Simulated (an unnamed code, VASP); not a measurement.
Zn4SeO3 in VASP and in the unnamed code

Contents of INCAR:

```
PREC     = Accurate       # precision mode
ENCUT    = 600            # plane-wave cutoff, eV
EDIFF    = 1E-6           # SCF threshold, eV
ISMEAR   = 0              # smearing method
SIGMA    = 0.15           # smearing width, eV
LREAL    = F              # projectors in reciprocal space
LASPH    = T              # aspherical terms in the spheres
NELM     = 60             # most SCF steps
ALGO     = Normal         # electronic algorithm
ISIF     = 3              # what is computed and relaxed
LWAVE    = F              # write WAVECAR
LCHARG   = F              # write CHGCAR
GGA      = PE             # functional
IBRION   = 2              # ionic algorithm
NSW      = 36             # ionic steps
EDIFFG   = -0.08          # ionic threshold
```

File KPOINTS:

```
Automatic mesh
0
Gamma
  4 4 1
```

The input POSCAR:

```
Zn4SeO3
1.0
    3.2298591100      0.0000000000      0.0000000000
   -1.6149295500      2.7971400400      0.0000000000
    0.0000000000      0.0000000000     10.5771083500
Zn Se O
4 1 3
Direct
    0.6666666700      0.3333333300      0.0799630000
    0.6666666700      0.3333333300      0.5559650100
    0.0000000000      0.0000000000      0.3164359900
    0.0000000000      0.0000000000      0.7951790100
    0.0000000000      0.0000000000      0.9985340200
    0.6666666700      0.3333333300      0.2594910000
    0.6666666700      0.3333333300      0.7380089800
    0.0000000000      0.0000000000      0.4982239900
```

Input for the unnamed code:

```yaml
crystal:
  lattice:
    - [3.22985911, 0.0, 0.0]
    - [-1.61492955, 2.79714004, 0.0]
    - [0.0, 0.0, 10.57710835]
  atoms:
    - { symbol: Zn, position: [0.66666667, 0.33333333, 0.079963] }
    - { symbol: Zn, position: [0.66666667, 0.33333333, 0.55596501] }
    - { symbol: Zn, position: [0.0, 0.0, 0.31643599] }
    - { symbol: Zn, position: [0.0, 0.0, 0.79517901] }
    - { symbol: Se, position: [0.0, 0.0, 0.99853402] }
    - { symbol: O, position: [0.66666667, 0.33333333, 0.259491] }
    - { symbol: O, position: [0.66666667, 0.33333333, 0.73800898] }
    - { symbol: O, position: [0.0, 0.0, 0.49822399] }
basis:
  ecutwfc: 420
kpoints:
  mp_grid: { grid: [4, 4, 1] }
hamiltonian:
  xc: pbe
scf:
  occupations: { method: gaussian, width: 0.15 }
  lower_state_search: "off"
output:
  forces: true
  stress: true
  eigenvalues: true
relax:
  adjacent_minimum: "off"
  f_tol: 0.08
  max_steps: 16
  cell: { stress_tol: 0.8 }
```

Change from the starting cell: species swapped into the InGa3N4 type (P3m1, No. 156).

Alike in both runs: task relaxation of cell and atoms; functional PBE; k mesh 4 × 4 × 1; occupations gaussian, width 0.15 eV; no spin polarisation.

|  | VASP | unnamed code |
| --- | --- | --- |
| version | VASP 6.6.1 | unnamed code |
| potentials or method | VASP PAW PBE potentials, release 64 (Zn, Se, O), cutoff 600 eV | scalar-relativistic, plane waves, PAW |
| valence electrons in the cell | 72 | 82 |

The unnamed code gave:

| Property | Result |
| --- | --- |
| gap on the k mesh at the Fermi level, each at its own relaxed structure (eV) | none |
| relaxed volume (Å³/atom) | 14.74 |
| relaxed cell length with the largest relative difference (Å) | 11.322 |

Task: Estimate VASP's values.

Result: gap on the k mesh at the Fermi level, each at its own relaxed structure (eV): none; relaxed volume (Å³/atom): 14.80; relaxed cell length with the largest relative difference (Å): 11.404.

A gap of «none» marks a metal or a gap that the smearing closes. VASP's potentials hold 72 valence electrons a cell and the unnamed code's 82, so a difference there can come from the potentials and not from the codes.

The k mesh is coarse, so the values compare programs but aren't converged. Noted on VASP's run: the volume moved by over 15 %.

Time and hardware:

|  | VASP | unnamed code |
| --- | --- | --- |
| wall time | not given | 37 s |
| run on | 1 core | 1 thread |
| processor | Intel Xeon Platinum 8488C (Sapphire Rapids) | Intel Xeon at 2.5 GHz (Skylake/Cascade Lake) |
| launch command | `mpirun -np 1 vasp_std > vasp.out` | `dft run input.yaml --threads 1 --pin off --max-ram 2560MiB --backend cpu --events-out ev --progress --plain --runs-dir out` |

Each time is that of a single run on a host shared with other jobs, which can slow it. The unnamed code's time covers its whole relaxation, of 9 steps. The unnamed code was a development build. These times show the scale of the cost.
